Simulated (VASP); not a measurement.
# AgBr (Fm-3m) in VASP: notebook

AgBr is run at these levels: PBEsol; tasks: elastic constants.

Program: VASP 6.6.1. These are calculated values, not measurements. Logs are shortened: lines on timing, memory, paths and dates and some standing lists are left out, and cuts for length are marked.

**1. The cell of the first run**

It takes space group Fm-3m (No. 225, cubic). Conventional cell: a = 5.347 Å, b = 5.347 Å, c = 5.347 Å, α = 90.00°, β = 90.00°, γ = 90.00°. Within 3.5 Å of Ag (site symmetry m-3m) lie 6 Br at 2.67 Å. Within 3.5 Å of Br (site symmetry m-3m) lie 6 Ag at 2.67 Å.

**2. Elastic constants, PBEsol**

Contents of INCAR:

```
PREC     = Accurate       # precision mode
ENCUT    = 500            # plane-wave cutoff, eV
EDIFF    = 1E-8           # SCF threshold, eV
ISMEAR   = 0              # smearing method
SIGMA    = 0.01           # smearing width, eV
LREAL    = False          # projectors in reciprocal space
LASPH    = True           # aspherical terms in the spheres
NELM     = 120            # most SCF steps
ALGO     = Normal         # electronic algorithm
ISIF     = 3              # what is computed and relaxed
LWAVE    = False          # write WAVECAR
LCHARG   = True           # write CHGCAR
GGA      = PS             # functional
NBANDS   = 16             # bands
IBRION   = 6              # ionic algorithm
NFREE    = 2            
POTIM    = 0.015          # step
NSW      = 1              # ionic steps
GGA_COMPAT= False
```

Contents of KPOINTS:

```
regular mesh
0
Gamma
  8 8 8
```

Contents of POSCAR:

```
AgBr
1.0
    0.0000000000      2.6736185478      2.6736185478
    2.6736185478      0.0000000000      2.6736185478
    2.6736185478      2.6736185478      0.0000000000
Ag Br
1 1
Direct
    0.0000000000      0.0000000000      0.0000000000
    0.5000000000      0.5000000000      0.5000000000
```

Potentials or basis: VASP PAW PBE potentials, release 64 (Ag, Br).

The run is started by

```bash
> cat potpaw_PBE.64/Ag/POTCAR potpaw_PBE.64/Br/POTCAR > POTCAR
> mpirun -np 1 vasp_std > vasp.out
```

OUTCAR:

```text
PREC = Accurate
   ENCUT = 500
   EDIFF = 1E-8
   ISMEAR = 0
   LREAL = False
   LASPH = True
   NELM = 120
   ISIF = 3
   GGA = PS
   IBRION = 6
   NFREE = 2
   POTIM = 0.015
   NSW = 1

 ion  position               nearest neighbor table
   1  0.000  0.000  0.000-   2 2.67   2 2.67   2 2.67   2 2.67   2 2.67   2 2.67
   2  0.500  0.500  0.500-   1 2.67   1 2.67   1 2.67   1 2.67   1 2.67   1 2.67

  LATTYP: Found a face centered cubic cell.
 ALAT       =     5.3472370956

  Lattice vectors:

 A1 = (   0.0000000000,   2.6736185478,   2.6736185478)
 A2 = (   2.6736185478,   0.0000000000,   2.6736185478)
 A3 = (   2.6736185478,   2.6736185478,   0.0000000000)

Analysis of symmetry for initial positions (statically):
=====================================================================
 Subroutine PRICEL returns:
 Original cell was already a primitive cell.

 Routine SETGRP: Setting up the symmetry group for a
 face centered cubic supercell.

 Subroutine GETGRP returns: Found 48 space group operations
 (whereof 48 operations were pure point group operations)
 out of a pool of 48 trial point group operations.

The static configuration has the point symmetry O_h .

Analysis of symmetry for dynamics (positions and initial velocities):
=====================================================================
 Subroutine PRICEL returns:
 Original cell was already a primitive cell.

 Routine SETGRP: Setting up the symmetry group for a
 face centered cubic supercell.

 Subroutine GETGRP returns: Found 48 space group operations
 (whereof 48 operations were pure point group operations)
 out of a pool of 48 trial point group operations.

The dynamic configuration has the point symmetry O_h .

 Subroutine INISYM returns: Found 48 space group operations
 (whereof 48 operations are pure point group operations),
 and found     1 'primitive' translations

----------------------------------------------------------------------------------------

                                     Primitive cell

  volume of cell :      38.2233

  direct lattice vectors                    reciprocal lattice vectors
     0.000000000  2.673618548  2.673618548    -0.187012467  0.187012467  0.187012467
     2.673618548  0.000000000  2.673618548     0.187012467 -0.187012467  0.187012467
     2.673618548  2.673618548  0.000000000     0.187012467  0.187012467 -0.187012467

  length of vectors
     3.781067611  3.781067611  3.781067611     0.323915094  0.323915094  0.323915094

  position of ions in fractional coordinates (direct lattice)
     0.000000000  0.000000000  0.000000000
     0.500000000  0.500000000  0.500000000

  ion indices of the primitive-cell ions
   primitive index   ion index
                 1           1
                 2           2

----------------------------------------------------------------------------------------

 KPOINTS: regular mesh

Automatic generation of k-mesh.
 Grid dimensions read from file:
 generate k-points for:    8    8    8

 Generating k-lattice:

  Cartesian coordinates                     Fractional coordinates (reciprocal lattice)
    -0.023376558  0.023376558  0.023376558     0.125000000  0.000000000  0.000000000
[... 99 lines left out ...]

 number of electron      18.0000001 magnetization

 Free energy of the ion-electron system (eV)
  ---------------------------------------------------
  ext. energy  EPLUGINS =         0.00000000
  ---------------------------------------------------
  free energy    TOTEN  =        -5.40864552 eV

  energy without entropy =       -5.40864552  energy(sigma->0) =       -5.40864552

------------------------ aborting loop because EDIFF is reached ----------------------------------------

  FORCE on cell =-STRESS in cart. coord.  units (eV):
  Direction    XX          YY          ZZ          XY          YZ          ZX
  --------------------------------------------------------------------------------------
  -------------------------------------------------------------------------------------
  Total        3.5751035      3.5751035      3.5751035     -0.0000000      0.0000000     -0.0000000
  in kB      149.8548740    149.8548740    149.8548740     -0.0000000      0.0000000     -0.0000000
  external PRESSURE =     149.8548740 kB  Pullay stress =       0.0000000 kB
[... 89 lines left out ...]
  FREE ENERGIE OF THE ION-ELECTRON SYSTEM (eV)
  ---------------------------------------------------
  free  energy   TOTEN  =        -5.3489396108 eV

  energy  without entropy=       -5.3489396108  energy(sigma->0) =       -5.34893961

[... ionic steps 4 to 14 ...]

--------------------------------------- Ionic step       15  -------------------------------------------

 number of electron      18.0000000 magnetization

------------------------ aborting loop because EDIFF is reached ----------------------------------------
[... 67 lines left out ...]
--------------------------------------- Ionic step       17  -------------------------------------------

 number of electron      18.0000002 magnetization

 Free energy of the ion-electron system (eV)
  ---------------------------------------------------
  ext. energy  EPLUGINS =         0.00000000
  ---------------------------------------------------
  free energy    TOTEN  =        -5.40821790 eV

  energy without entropy =       -5.40821790  energy(sigma->0) =       -5.40821790

 E-fermi :   6.5189     XC(G=0): -11.1967

 val. band max:        6.4566410887   @ k =   0.5000   0.0000   0.0000
 cond. band min:       7.0407708164   @ k =   0.0000   0.0000   0.0000
 fundamental gap:      0.5841297277
 Fermi energy:         6.5189265204

 k-point     1 :       0.0000    0.0000    0.0000
  band No.  band energies     occupation
      1     -10.2847      2.00000
      2       2.4655      2.00000
      3       2.4655      2.00000
      4       2.4673      2.00000
      5       2.4753      2.00000
      6       2.4802      2.00000
[... 433 lines left out ...]
      3       0.6940      2.00000
      4       0.7951      2.00000
      5       2.9236      2.00000
      6       3.0007      2.00000
[... 8 lines left out ...]
     15      19.7900      0.00000
     16      21.4464      0.00000

 [... further k-points ...]
[... 5 lines left out ...]
  --------------------------------------------------------------------------------------
  -------------------------------------------------------------------------------------
  Total        3.5817542      3.5744825      3.5744825     -0.0000000      0.0000000     -0.0000000
  in kB      150.1336437    149.8288433    149.8288433     -0.0000000      0.0000000     -0.0000000
  external PRESSURE =     149.9304434 kB  Pullay stress =       0.0000000 kB
[... 17 lines left out ...]
  FREE ENERGIE OF THE ION-ELECTRON SYSTEM (eV)
  ---------------------------------------------------
  free  energy   TOTEN  =        -5.4082179030 eV

  energy  without entropy=       -5.4082179030  energy(sigma->0) =       -5.40821790

 INTERNAL STRAIN TENSORS FROM STRAINED CELLS
 ============================================

 INTERNAL STRAIN TENSOR FOR ION    1 for displacements in x,y,z  (eV/Angst):
          X           Y           Z          XY          YZ          ZX
  --------------------------------------------------------------------------------
  x     0.00000     0.00000    -0.00000     0.00000    -0.00000    -0.00000
  y     0.00000     0.00000     0.00000     0.00000     0.00000     0.00000
  z     0.00000     0.00000     0.00000     0.00000    -0.00000     0.00000

 INTERNAL STRAIN TENSORS FROM DISPLACED ATOMS
 ============================================

 INTERNAL STRAIN TENSOR FOR ION    1 for displacements in x,y,z  (eV/Angst):
          X           Y           Z          XY          YZ          ZX
  --------------------------------------------------------------------------------
  x     0.00000     0.00000     0.00000     0.00000     0.00000     0.00000
  y     0.00000     0.00000     0.00000     0.00000     0.00000     0.00000
  z     0.00000     0.00000     0.00000     0.00000     0.00000     0.00000

 INTERNAL STRAIN TENSOR FOR ION    2 for displacements in x,y,z  (eV/Angst):
          X           Y           Z          XY          YZ          ZX
  --------------------------------------------------------------------------------
  x     0.00000     0.00000     0.00000     0.00000     0.00000     0.00000
  y     0.00000     0.00000     0.00000     0.00000     0.00000     0.00000
  z     0.00000     0.00000     0.00000     0.00000     0.00000     0.00000

 Eigenvectors and eigenvalues of the dynamical matrix
 ----------------------------------------------------

   1 f  =    4.506706 THz    28.316469 2PiTHz  150.327534 cm-1    18.638230 meV
             X         Y         Z           dx          dy          dz
      0.000000  0.000000  0.000000     0.029209    0.588507   -0.280966
      2.673619  2.673619  2.673619    -0.033896   -0.682940    0.326050
[... 21 lines left out ...]
   6 f/i=    0.002727 THz     0.017133 2PiTHz    0.090954 cm-1     0.011277 meV
             X         Y         Z           dx          dy          dz
      0.000000  0.000000  0.000000     0.517534   -0.545132   -0.094096
      2.673619  2.673619  2.673619     0.445973   -0.469755   -0.081085

--------------------------------------------------------------------------------------------------------

 ELASTIC MODULI CONTR FROM IONIC RELAXATION (kBar)
 Direction    XX          YY          ZZ          XY          YZ          ZX
 --------------------------------------------------------------------------------
 XX           0.0000      0.0000      0.0000      0.0000      0.0000      0.0000
 YY           0.0000      0.0000      0.0000      0.0000      0.0000      0.0000
 ZZ           0.0000      0.0000      0.0000      0.0000      0.0000      0.0000
 XY           0.0000      0.0000      0.0000      0.0000      0.0000      0.0000
 YZ           0.0000      0.0000      0.0000      0.0000      0.0000      0.0000
 ZX           0.0000      0.0000      0.0000      0.0000      0.0000      0.0000
 --------------------------------------------------------------------------------

 TOTAL ELASTIC MODULI (kBar)
 Direction    XX          YY          ZZ          XY          YZ          ZX
 --------------------------------------------------------------------------------
 XX        2005.3162    635.4464    635.4464      0.0000      0.0000     -0.0000
 YY         635.4464   2005.3162    635.4464      0.0000      0.0000      0.0000
 ZZ         635.4464    635.4464   2005.3162      0.0000      0.0000      0.0000
 XY           0.0000      0.0000      0.0000     -9.8413      0.0000      0.0000
 YZ           0.0000      0.0000      0.0000      0.0000     -9.8413      0.0000
 ZX          -0.0000      0.0000      0.0000      0.0000      0.0000     -9.8413
 --------------------------------------------------------------------------------
```

Run time: 11 min. Hardware: 1 thread of Intel Xeon Platinum 8488C (Sapphire Rapids), shared host; peak memory 0.29 GiB.

Results:

```yaml
Elastic_constants_C11_C12_C44: 216, 79, -1 GPa
Voigt_bulk_modulus: 124 GPa
Highest_phonon_frequency_at_Γ_LO-TO_splitting_left_out: 150 cm⁻¹
```

Phonon frequencies in cm⁻¹ (negative: imaginary):
| q point | frequencies |
| --- | --- |
| (0.000, 0.000, 0.000) | 0 0 0 150 150 150 |

Elastic tensor in Voigt notation (GPa, in the Cartesian axes of the cell as first typed):
```
216  79  79   0   0   0
 79 216  79   0   0   0
 79  79 216   0   0   0
  0   0   0  -1   0   0
  0   0   0   0  -1   0
  0   0   0   0   0  -1
```

Clamped-ion elastic tensor (GPa):
```
216  79  79   0   0   0
 79 216  79   0   0   0
 79  79 216   0   0   0
  0   0   0  -1   0   0
  0   0   0   0  -1   0
  0   0   0   0   0  -1
```

Pressure term: the cell is under a pressure of 15.0 GPa, the mean of the first three numbers on OUTCAR's first "in kB" line. By the convention of its IBRION = 6 tables, VASP leaves the pressure out of the nine constants of the upper-left block (C11, C12, …, C33). The slopes of stress against strain, which give the moduli and decide stability, include it. So 15.0 GPa was added to those nine, and the others, such as C44, are unchanged. That makes C11 216 GPa in place of 201, and the Voigt bulk modulus 124 GPa in place of 109. The table in the OUTCAR excerpt is as VASP printed it.

Caveat: the cell is under stress, which shifts elastic constants; the elastic tensor has a negative eigenvalue, so either the cell is unstable as it stands or the mesh is too thin; the PAW data sets were made with another functional, which shifts forces and pressure a little.

**3. Elastic constants, PBEsol**

This run uses another cell than the first one, of 19.98 Å³/atom.

Contents of INCAR:

```
SYSTEM = AgBr
  PREC = Accurate
  ENCUT = 500
  EDIFF = 1E-8
  ISMEAR = 0
  SIGMA = 0.01
  LREAL = .FALSE.
  LASPH = .TRUE.
  NELM = 120
  ALGO = Normal
  ISIF = 3
  LWAVE = .FALSE.
  LCHARG = .TRUE.
  GGA = PS
  IBRION = 6
  NFREE = 2
  POTIM = 0.015
  NSW = 1
  GGA_COMPAT = .FALSE.
```

Contents of KPOINTS:

```
regular mesh
0
G
  8 8 8
  0 0 0
```

Contents of POSCAR:

```
AgBr
1.0
    0.0000000000      2.7135752596      2.7135752596
    2.7135752596      0.0000000000      2.7135752596
    2.7135752596      2.7135752596      0.0000000000
Ag Br
1 1
Direct
    0.0000000000      0.0000000000      0.0000000000
    0.5000000000      0.5000000000      0.5000000000
```

Potentials or basis: VASP PAW PBE potentials, release 64 (Ag, Br).

The run is started by

```bash
> cat potpaw_PBE.64/Ag/POTCAR potpaw_PBE.64/Br/POTCAR > POTCAR
> mpirun -np 1 vasp_std > vasp.out
```

OUTCAR:

```text
SYSTEM = AgBr
   PREC = Accurate
   ENCUT = 500
   EDIFF = 1E-8
   ISMEAR = 0
   LREAL = .FALSE.
   LASPH = .TRUE.
   NELM = 120
   ISIF = 3
   GGA = PS
   IBRION = 6
   NFREE = 2
   POTIM = 0.015
   NSW = 1

 ion  position               nearest neighbor table
   1  0.000  0.000  0.000-   2 2.71   2 2.71   2 2.71   2 2.71   2 2.71   2 2.71
   2  0.500  0.500  0.500-   1 2.71   1 2.71   1 2.71   1 2.71   1 2.71   1 2.71

  LATTYP: Found a face centered cubic cell.
 ALAT       =     5.4271505192

  Lattice vectors:

 A1 = (   0.0000000000,   2.7135752596,   2.7135752596)
 A2 = (   2.7135752596,   0.0000000000,   2.7135752596)
 A3 = (   2.7135752596,   2.7135752596,   0.0000000000)

[... 807 lines left out ...]
  --------------------------------------------------------------------------------
  x     0.00000     0.00000     0.00000     0.00000     0.00000     0.00000
  y     0.00000     0.00000     0.00000     0.00000     0.00000     0.00000
  z     0.00000     0.00000     0.00000     0.00000     0.00000     0.00000

 INTERNAL STRAIN TENSOR FOR ION    2 for displacements in x,y,z  (eV/Angst):
          X           Y           Z          XY          YZ          ZX
  --------------------------------------------------------------------------------
  x     0.00000     0.00000     0.00000     0.00000     0.00000     0.00000
  y     0.00000     0.00000     0.00000     0.00000     0.00000     0.00000
  z     0.00000     0.00000     0.00000     0.00000     0.00000     0.00000

 Eigenvectors and eigenvalues of the dynamical matrix
 ----------------------------------------------------

   1 f  =    4.031593 THz    25.331248 2PiTHz  134.479477 cm-1    16.673323 meV
             X         Y         Z           dx          dy          dz
      0.000000  0.000000  0.000000     0.000000    0.652749    0.000000
      2.713575  2.713575  2.713575     0.000000   -0.757575    0.000000
[... 21 lines left out ...]
   6 f/i=    0.002216 THz     0.013921 2PiTHz    0.073904 cm-1     0.009163 meV
             X         Y         Z           dx          dy          dz
      0.000000  0.000000  0.000000     0.000000    0.000000    0.757575
      2.713575  2.713575  2.713575     0.000000    0.000000    0.652749

--------------------------------------------------------------------------------------------------------

 ELASTIC MODULI CONTR FROM IONIC RELAXATION (kBar)
 Direction    XX          YY          ZZ          XY          YZ          ZX
 --------------------------------------------------------------------------------
 XX           0.0000      0.0000      0.0000      0.0000      0.0000      0.0000
 YY           0.0000      0.0000      0.0000      0.0000      0.0000      0.0000
 ZZ           0.0000      0.0000      0.0000      0.0000      0.0000      0.0000
 XY           0.0000      0.0000      0.0000      0.0000      0.0000      0.0000
 YZ           0.0000      0.0000      0.0000      0.0000      0.0000      0.0000
 ZX           0.0000      0.0000      0.0000      0.0000      0.0000      0.0000
 --------------------------------------------------------------------------------

 TOTAL ELASTIC MODULI (kBar)
 Direction    XX          YY          ZZ          XY          YZ          ZX
 --------------------------------------------------------------------------------
 XX        1618.6387    563.2251    563.2251      0.0000      0.0000      0.0000
 YY         563.2251   1618.6387    563.2251      0.0000      0.0000     -0.0000
 ZZ         563.2251    563.2251   1618.6387      0.0000      0.0000      0.0000
 XY           0.0000      0.0000      0.0000     16.9771      0.0000      0.0000
 YZ           0.0000      0.0000      0.0000      0.0000     16.9771      0.0000
 ZX           0.0000     -0.0000      0.0000      0.0000      0.0000     16.9771
 --------------------------------------------------------------------------------
```

OSZICAR:

```text
N       E                     dE             d eps       ncg     rms          rms(c)
DAV:   1     0.927720771943E+02    0.92772E+02   -0.86437E+03   794   0.122E+03
DAV:   2    -0.237024598794E+01   -0.95142E+02   -0.89683E+02   879   0.243E+02
DAV:   3    -0.566563958633E+01   -0.32954E+01   -0.32883E+01   904   0.475E+01
[... 197 lines left out ...]
DAV:   4    -0.554302501948E+01    0.13433E-04   -0.53155E-05  1649   0.531E-02    0.124E-02
DAV:   5    -0.554302583361E+01   -0.81413E-06   -0.84407E-06  1609   0.186E-02    0.378E-03
DAV:   6    -0.554302583741E+01   -0.38015E-08   -0.18946E-07  1784   0.395E-03    0.148E-03
DAV:   7    -0.554302580811E+01    0.29301E-07   -0.67541E-08  1619   0.209E-03    0.935E-04
DAV:   8    -0.554302580958E+01   -0.14691E-08   -0.79564E-09   909   0.646E-04
  17 F= -.55430258E+01 E0= -.55430258E+01  d E =-.566601E-47
```

stdout:

```text
POSCAR found type information on POSCAR AgBr
 POSCAR found :  2 types and       2 ions
 scaLAPACK will be used
 -----------------------------------------------------------------------------
|                                                                             |
|                                                                             |
|     You enforced a specific xc type in the INCAR file but a different       |
|     I HOPE YOU KNOW WHAT YOU ARE DOING!                                     |
|                                                                             |
[... 33 lines left out ...]
 Finite differences progress:
 bond charge predicted
 Finite differences progress:
 bond charge predicted
 Finite differences progress:
 bond charge predicted
 Finite differences progress:
 bond charge predicted
 Finite differences progress:
 bond charge predicted
 Finite differences progress:
```

Run time: 9 min. Hardware: 1 thread of Intel Xeon Platinum 8488C (Sapphire Rapids), shared host; peak memory 0.28 GiB.

Results:

- Elastic constants C11, C12, C44: 172, 66, 2 GPa
- Voigt bulk modulus: 101 GPa
- Highest phonon frequency at Γ, LO-TO splitting left out: 134 cm⁻¹

Phonon frequencies in cm⁻¹ (negative: imaginary):
```
              q point        frequencies
(0.000, 0.000, 0.000)  0 0 0 134 134 134
```

Elastic tensor in Voigt notation (GPa, in the Cartesian axes of the cell as first typed):
```
172  66  66   0   0   0
 66 172  66   0   0   0
 66  66 172   0   0   0
  0   0   0   2   0   0
  0   0   0   0   2   0
  0   0   0   0   0   2
```

Clamped-ion elastic tensor (GPa):
```
172  66  66   0   0   0
 66 172  66   0   0   0
 66  66 172   0   0   0
  0   0   0   2   0   0
  0   0   0   0   2   0
  0   0   0   0   0   2
```

Pressure term: here the cell is under a pressure of 10.0 GPa, so 10.0 GPa was added to the nine constants of the upper-left block (C11, C12, …, C33). That makes C11 172 GPa in place of 162, and the Voigt bulk modulus 101 GPa in place of 92. The table in the OUTCAR excerpt is as VASP printed it.

Caveat: the cell is under stress, which shifts elastic constants; the PAW data sets were made with another functional, which shifts forces and pressure a little.

(Continued in part 2 of 2.)
